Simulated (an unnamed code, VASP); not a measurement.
Two plane-wave programs on H2RuCl

```xyz
8
Lattice="-3.2670 -0.0039 0.0001 0.0036 -0.0015 -4.5935 -0.0069 -5.6557 -0.0001" Properties=species:S:1:pos:R:3 pbc="T T T"
H    -1.7054   -4.6708   -2.2971
H    -3.2005   -1.8478   -2.2965
H     0.0659   -3.8172   -2.2974
H    -1.7007   -0.9874   -2.2959
Ru   -1.3767   -2.8300   -2.2966
Ru   -0.2637   -5.6577   -2.2971
Cl   -1.7487   -2.8296    0.0000
Cl    0.1154   -0.0002   -4.5936
```

Change from the starting cell: cell x2, atoms moved at random (sigma 0.15 Å) and cell strained at random (1.5 %), then relaxed without symmetry.

Alike in both runs: functional PBE; k mesh 6 × 6 × 4; occupations gaussian, width 0.2 eV; no spin polarisation.

The unnamed code relaxed the structure, and its values are those at the end. VASP's run is a single point on that final structure, the one shown.

|  | VASP | unnamed code |
| --- | --- | --- |
| version | VASP 6.6.1 | unnamed code |
| potentials or method | VASP PAW PBE potentials, release 64 (H, Ru_pv, Cl), cutoff 520 eV | scalar-relativistic, plane waves, PAW |
| valence electrons in the cell | 46 | 50 |

```csv
,VASP,unnamed code,unnamed code less VASP
gap on the k mesh at the Fermi level (eV),none,none,-
pressure (GPa),-0.1,0.0,+0.14
rms of the force components (eV/Å),0.006,0.002,-0.0036
```

A gap of «none» marks a metal or a gap that the smearing closes. VASP's potentials hold 46 valence electrons a cell and the unnamed code's 50, so a difference there can come from the potentials and not from the codes.

Run times:

|  | unnamed code | VASP |
| --- | --- | --- |
| wall time | 196 s | not given |
| run on | 1 thread | 1 core |
| processor | Arm Neoverse V2 | virtual AMD Turin |
| launch command | `dft run input.yaml --threads 1 --pin off --max-ram 2560MiB --backend cpu --events-out ev --progress --plain --runs-dir out` | `mpirun -np 1 vasp_std > vasp.out` |

Each run was timed once on a shared host, so it is rough. The unnamed code's time covers its whole relaxation, of 12 steps. The unnamed code was a development build. These times show the scale of the cost.
